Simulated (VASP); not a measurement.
A run of VASP 6.6.1:

The input INCAR:

```
PREC = Accurate
ENCUT = 520
EDIFF = 1E-7
ISMEAR = 0
SIGMA = 0.1
LREAL = False
LASPH = True
NELM = 60
ALGO = Fast
ISIF = 2
LWAVE = False
LCHARG = False
GGA = PE
NBANDS = 40
```

File KPOINTS:

```
regular mesh
0
Gamma
  8 8 4
```

The input POSCAR:

```
CsRu4
1.0
    2.0962974144     -3.6283706072      0.0000000000
    2.0962974144      3.6283706072      0.0000000000
    0.0000000000      0.0000000000      8.6991620014
Cs Ru
1 4
Direct
    0.0000000000      0.0000000000      0.0000000000
    0.6667041914      0.3332958086      0.6317945742
    0.3332958086      0.6667041914      0.3682054258
    0.3332958086      0.6667041914      0.6317945742
    0.6667041914      0.3332958086      0.3682054258
```

Potentials or basis: VASP PAW PBE potentials, release 64 (Cs_sv, Ru_pv).

Launch:

```bash
$ cat potpaw_PBE.64/Cs_sv/POTCAR potpaw_PBE.64/Ru_pv/POTCAR > POTCAR
$ mpirun -np 1 vasp_std > vasp.out
```

Hardware: 1 thread of Intel(R) Xeon(R) 6975P-C (Granite Rapids), on a shared host.

Q: How long does it take, and how much memory?

A: Run time: 4.1 min on 1 thread of Intel(R) Xeon(R) 6975P-C (Granite Rapids), on a shared host, peak memory 0.42 GiB. Counts: scf iterations 18, k points 63.
